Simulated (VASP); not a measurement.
Set up this calculation in VASP 6.6.1, as the native input.

| Property | Result |
| --- | --- |
| Task | single point |
| Functional | PBE |
| Potentials or basis | VASP PAW PBE potentials, release 64 (Be, Cd, O) |
| Cutoff | 600 eV |
| k mesh | 7 × 7 × 1 |
| Occupations | gaussian, width 0.2 eV |
| Spin | no spin polarisation |
| Dipole correction | no |
| Further INCAR settings | ALGO = Normal; EDIFF = 1e-06; NBANDS = 42 |

The structure of BeCd2O lies in POSCAR:

```
BeCd2O
1.0
    2.9654687678      0.0000000000      0.0000000000
   -1.4827343839      2.5681712870      0.0000000000
    0.0000000000      0.0000000000     16.6627870813
Be Cd O
2 4 2
Direct
    0.3333333333      0.6666666667      0.2224172177
    0.0000000000      0.0000000000      0.0910970704
    0.0000000000      0.0000000000      0.8789732234
    0.6666666667      0.3333333333      0.3440161176
    0.0000000000      0.0000000000      0.5159069945
    0.6666666667      0.3333333333      0.6890614870
    0.3333333333      0.6666666667      0.1329695883
    0.0000000000      0.0000000000      0.0022583010
```

One way to write it, as run:

INCAR

```
SYSTEM = BeCd2O
PREC = Accurate
ENCUT = 600
EDIFF = 1E-6
ISMEAR = 0
SIGMA = 0.2
LREAL = .False.
LASPH = .True.
NELM = 120
ALGO = Normal
ISIF = 2
LWAVE = .False.
LCHARG = .False.
GGA = PE
NBANDS = 42
GGA_COMPAT = .False.
```

KPOINTS

```
Automatic mesh
0
Gamma
  7 7 1
  0 0 0
```

Potentials or basis: VASP PAW PBE potentials, release 64 (Be, Cd, O).

Launch:

```bash
$ cat potpaw_PBE.64/Be/POTCAR potpaw_PBE.64/Cd/POTCAR potpaw_PBE.64/O/POTCAR > POTCAR
$ mpirun -np 1 vasp_std > vasp.out
```

It gave:

| Item | Value |
| --- | --- |
| Pressure | 0.6 GPa |
| Largest force | 0.185 eV/Å |
| Band gap on the k mesh | zero (bands 32 and 33 overlap by 1.11 eV) |

Caveat: the k points lie up to 0.38 Å⁻¹ apart, too coarse for converged energies and pressures of a metal.

It took 75 s on 1 thread of Intel Xeon 8481C, on a shared host, peak memory 0.28 GiB.
